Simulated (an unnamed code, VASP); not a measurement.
**EuO in VASP and in the unnamed code**

```
CELL_PARAMETERS angstrom
0.00000 2.62239 2.62239
2.62239 0.00000 2.62239
2.62239 2.62239 0.00000
ATOMIC_POSITIONS crystal
Eu 0.00000 0.00000 0.00000
O 0.50000 0.50000 0.50000
```

Change from the starting cell: volume scaled by 1.06.

Alike in both runs: task single point; functional PBE; k mesh 14 × 14 × 14; occupations fermi-dirac, width 0.03 eV; collinear spin.

|  | VASP | unnamed code |
| --- | --- | --- |
| version | VASP 6.6.1 | unnamed code |
| potentials or method | VASP PAW PBE potentials, release 64 (Eu, O), cutoff 600 eV | all-electron LAPW, scalar-relativistic |

```tsv
	VASP	unnamed code	unnamed code less VASP
pressure (GPa)	-8.3	-7.9	+0.44
net moment per atom (μB)	3.50	3.50	+0.001
size of the moment on the site where the two differ most (μB)	6.61	6.87	+0.259
```

Site moments also hang on the region over which each program counts them. The unnamed code ran all-electron here, and VASP with PAW potentials.

Spin-orbit coupling is off throughout.
